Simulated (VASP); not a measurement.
Input of a VASP 6.6.1 run:

INCAR

```
SYSTEM = Al3Pd
ALGO     = Normal         ! electronic algorithm
EDIFF    = 1E-7           ! SCF threshold, eV
EDIFFG   = -0.04          ! ionic threshold
ENCUT    = 500            ! plane-wave cutoff, eV
GGA      = PE             ! functional
GGA_COMPAT= .FALSE.      
IBRION   = 2              ! ionic algorithm
ISIF     = 3              ! what is computed and relaxed
ISMEAR   = 0              ! smearing method
LASPH    = .TRUE.         ! aspherical terms in the spheres
LCHARG   = .FALSE.        ! write CHGCAR
LREAL    = .FALSE.        ! projectors in reciprocal space
LWAVE    = .FALSE.        ! write WAVECAR
NELM     = 120            ! most SCF steps
NELMIN   = 4            
NSW      = 90             ! ionic steps
PREC     = Accurate       ! precision mode
SIGMA    = 0.1            ! smearing width, eV
```

The input KPOINTS:

```
k-points
0
G
  4 4 4
  0 0 0
```

File POSCAR:

```
Al3Pd
1.0
    0.0000000000      3.3314671800      3.3314671800
    3.3314671800      0.0000000000      3.3314671800
    3.3314671800      3.3314671800      0.0000000000
Al Pd
3 1
Direct
    0.2500000000      0.2500000000      0.2500000000
    0.7500000000      0.7500000000      0.7500000000
    0.5000000000      0.5000000000      0.5000000000
    0.0000000000      0.0000000000      0.0000000000
```

Potentials or basis: VASP PAW PBE potentials, release 64 (Al, Pd).

The run is started by

```sh
$ cat potpaw_PBE.64/Al/POTCAR potpaw_PBE.64/Pd/POTCAR > POTCAR
$ mpirun -np 1 vasp_std > vasp.out
```

(1) Estimate the relaxed cell.

(2) Predict the relaxed volume.

(3) Predict the band gap on the k mesh.

(4) Estimate the space group after relaxing (to 0.1 Å).

Answers

(1) a = 4.476 Å, b = 4.476 Å, c = 4.476 Å, α = 60.00°, β = 60.00°, γ = 60.00°.

(2) 15.86 Å³/atom.

(3) zero (an odd number of electrons rules out a gap without spin polarisation).

(4) Fm-3m (No. 225).

Caveat: the k points lie up to 0.43 Å⁻¹ apart in the final cell, too coarse for converged energies and pressures of a metal.

The PBE cell relaxation behind this (4 atoms in its input) took 17 s (wall time) on one MPI rank of Intel Xeon 8481C. The host was shared, so the time is rough.
